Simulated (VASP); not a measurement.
Here is a VASP 6.6.1 calculation.

The input INCAR:

```
  ALGO = Normal
  EDIFF = 1E-6
  ENCUT = 500
  GGA = PE
  GGA_COMPAT = False
  ISIF = 2
  ISMEAR = 0
  LASPH = True
  LCHARG = True
  LELF = True
  LREAL = False
  LVHAR = True
  LWAVE = False
  NBANDS = 21
  NELM = 120
  PREC = Accurate
  SIGMA = 0.1
```

Contents of KPOINTS:

```
k-points
0
Gamma
  4 4 4
```

File POSCAR:

```
TaAs3
1.0
    4.2595802583      0.0000000000      0.0000000000
    0.0000000000      4.2595802583      0.0000000000
    0.0000000000      0.0000000000      4.2595802583
Ta As
1 3
Direct
    0.0000000000      0.0000000000      0.0000000000
    0.0000000000      0.5000000000      0.5000000000
    0.5000000000      0.0000000000      0.5000000000
    0.5000000000      0.5000000000      0.0000000000
```

Potentials or basis: VASP PAW PBE potentials, release 64 (Ta_pv, As).

Run with:

```console
$ cat potpaw_PBE.64/Ta_pv/POTCAR potpaw_PBE.64/As/POTCAR > POTCAR
$ mpirun -np 1 vasp_std > vasp.out
```

Question: What does it give for the band gap on the k mesh?

Answer: Zero (bands 13 and 14 overlap by 1.09 eV).

Question: What does it give for the pressure?

Answer: -5.7 GPa.

Caveat: the k points lie up to 0.37 Å⁻¹ apart, too coarse for converged energies and pressures of a metal; spin-orbit coupling is left out, which moves the levels of the heavy elements.

Cost: the PBE single point behind this (4 atoms in its input) needed 34 s of wall time on one MPI rank of Intel Xeon 8481C. The host was shared with other jobs.
